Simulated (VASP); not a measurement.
Wanted: the native input for a VASP 6.6.1 run.

```yaml
Task: single point
Functional: PBEsol
Potentials_or_basis: VASP PAW PBE potentials, release 64 (Si, O, As)
Cutoff: 520 eV
k_mesh: 1 × 1 × 1
Occupations: fermi-dirac, width 0.02 eV
Spin: collinear spin
Starting_moments: "[0.0, 0.0, 0.0, 0.0, 0.0, 0.0, 0.0, 0.0, 0.0, 0.0, 0.0, 0.0, 0.0, 0.0, 0.0, 0.0, 0.0, 0.0, 0.0, 0.0, 0.0, 0.0, 0.0, 0.0, 1.58] μB"
Dipole_correction: no
Further_INCAR_settings: ALGO = Normal; EDIFF = 1e-06; NBANDS = 88
```

The structure of Si8AsO16 (a cell with a defect) lies in POSCAR:

```
Si8AsO16
1.0
   -4.9501000000     -4.9501000000      0.0000000000
    4.9501000000     -4.9501000000      0.0000000000
    0.0000000000      0.0000000000      6.8760000000
Si O As
8 16 1
Direct
    0.2112808832      0.4944262742     -0.0405786795
   -0.0002634290      0.2508615988      0.2498763816
    0.7889360821      0.4940990081      0.5412351658
    0.0002600958      0.8317612775      0.7503547120
    0.7096126341      0.0085156866      0.0392699244
    0.4999742429      0.6715523929      0.2502974113
    0.2899240419      0.0087404295      0.4605843514
    0.4998315186      0.2518175390      0.7499661140
    0.3681270075      0.5277579241      0.1274059046
    0.9663617907      0.3733501343      0.4490878418
    0.6914372437      0.3770488475      0.7179794939
    0.1486441688      0.6970642007      0.8661182373
    0.8524070221      0.6961675522      0.6350702443
    0.6318835983      0.5282456920      0.3736505236
    0.0334506374      0.3737964890      0.0509892379
    0.3086397245      0.3775486354      0.7824825480
    0.8030722612      0.1294303145      0.2182603258
    0.3822077332      0.8059793742      0.3981893543
    0.1240337569      0.9762096725      0.6195715532
    0.5336066948      0.1250999980      0.9436684119
    0.4657045312      0.1260216965      0.5557180047
    0.1961701784      0.1290121412      0.2813084642
    0.6176449971      0.8056963496      0.1020282141
    0.8758773560      0.9760692713      0.8806849913
   -0.0002811054      0.7504974647      0.2502968296
```

One way to write it, as run:

INCAR

```
SYSTEM = Si8AsO16
PREC     = Accurate       ! precision mode
ENCUT    = 520            ! plane-wave cutoff, eV
EDIFF    = 1E-6           ! SCF threshold, eV
ISMEAR   = -1             ! smearing method
SIGMA    = 0.02           ! smearing width, eV
LREAL    = .False.        ! projectors in reciprocal space
LASPH    = .True.         ! aspherical terms in the spheres
NELM     = 200            ! most SCF steps
ALGO     = Normal         ! electronic algorithm
ISIF     = 2              ! what is computed and relaxed
LWAVE    = .False.        ! write WAVECAR
LCHARG   = .False.        ! write CHGCAR
ISPIN    = 2              ! spin polarisation
MAGMOM   = 0 0 0 0 0 0 0 0 0 0 0 0 0 0 0 0 0 0 0 0 0 0 0 0 1.58 ! initial moments
LORBIT   = 11             ! projections on sites
GGA      = PS             ! functional
NBANDS   = 88             ! bands
GGA_COMPAT= .False.
```

KPOINTS

```
Automatic mesh
0
Gamma
  1 1 1
  0 0 0
```

Potentials or basis: VASP PAW PBE potentials, release 64 (Si, O, As).

The run is started by

```sh
$ cat potpaw_PBE.64/Si/POTCAR potpaw_PBE.64/O/POTCAR potpaw_PBE.64/As/POTCAR > POTCAR
$ mpirun -np 1 vasp_gam > vasp.out
```

Results of the run:

| Item | Value |
| --- | --- |
| Pressure | 4.7 GPa |
| Largest force | 0.051 eV/Å |
| Net moment | 3.00 μB per cell |
| Site moments | Si -0.00, +0.00 (each value once); O +0.02, +0.03, +0.00, +0.04 (each value once); As +1.25 μB |
| Valence electrons inside the program's atomic spheres | Si 1.65, 1.63, 1.66, 1.67 (each value once); O 5.25, 5.21, 5.23, 5.24 (each value once); As 2.68 |

Caveat: the k points lie up to 0.91 Å⁻¹ apart, too coarse for converged energies, forces and pressures; the PAW data sets were made with another functional, which shifts forces and pressure a little.

It took 3 min on 1 thread of Intel Xeon 8481C, on a shared host, peak memory 0.48 GiB.
